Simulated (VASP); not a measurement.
A run of VASP 6.6.1 is set up as follows.

Contents of POSCAR:

```
WC
1.0
    2.9215704000      0.0000000000      0.0000000000
   -1.4607852000      2.5301567500      0.0000000000
    0.0000000000      0.0000000000      2.8531488400
W C
1 1
Direct
    0.0000000000      0.0000000000      0.0000000000
    0.6666700000      0.3333300000      0.5000000000
```

The input INCAR.step1:

```
PREC = Accurate ; ENCUT = 1430
ISMEAR = -1 ; SIGMA = 0.0357
LREAL = F ; LASPH = T
NELM = 120 ; NBANDS = 16
GGA = PE ; ALGO = Normal
EDIFF = 1E-5 ; LWAVE = T
LCHARG = F ; GGA_COMPAT = F
```

File INCAR.step2:

```
PREC = Accurate ; ENCUT = 1430
EDIFF = 1E-6 ; ISMEAR = -1
SIGMA = 0.0357 ; LREAL = F
LASPH = T ; NELM = 120
ALGO = Normal ; ISIF = 2
LWAVE = F ; LCHARG = F
METAGGA = R2SCAN ; LMIXTAU = T
NBANDS = 16 ; ISTART = 1
GGA_COMPAT = F
```

KPOINTS

```
regular mesh
0
Gamma
  13 13 12
```

Potentials or basis: VASP PAW PBE potentials, release 64 (W_sv, C_h).

Run with:

```sh
$ cat potpaw_PBE.64/W_sv/POTCAR potpaw_PBE.64/C_h/POTCAR > POTCAR
$ cp INCAR.step1 INCAR
$ mpirun -np 1 vasp_std > vasp.out
$ cp INCAR.step2 INCAR
$ mpirun -np 1 vasp_std > vasp.out
```

**Question.** Predict the band gap on the k mesh.

**Answer.** Zero (bands 9 and 10 overlap by 1.31 eV).

**Question.** Predict the pressure.

**Answer.** -3.2 GPa.

Stress tensor (GPa, compression positive):
```
-2.36  0.00  0.00
 0.00 -2.36  0.00
 0.00  0.00 -5.03
```

Caveat: the cell stands under tension; the PAW data sets were made with another functional, which shifts forces and pressure a little; spin-orbit coupling is left out, which moves the levels of the heavy elements.

Run time: the r2SCAN single point behind this (2 atoms in its input) needed 7.8 min (wall time) on one MPI rank of Intel Xeon 6975P-C (Granite Rapids). The host was shared with other jobs, which can slow a run.
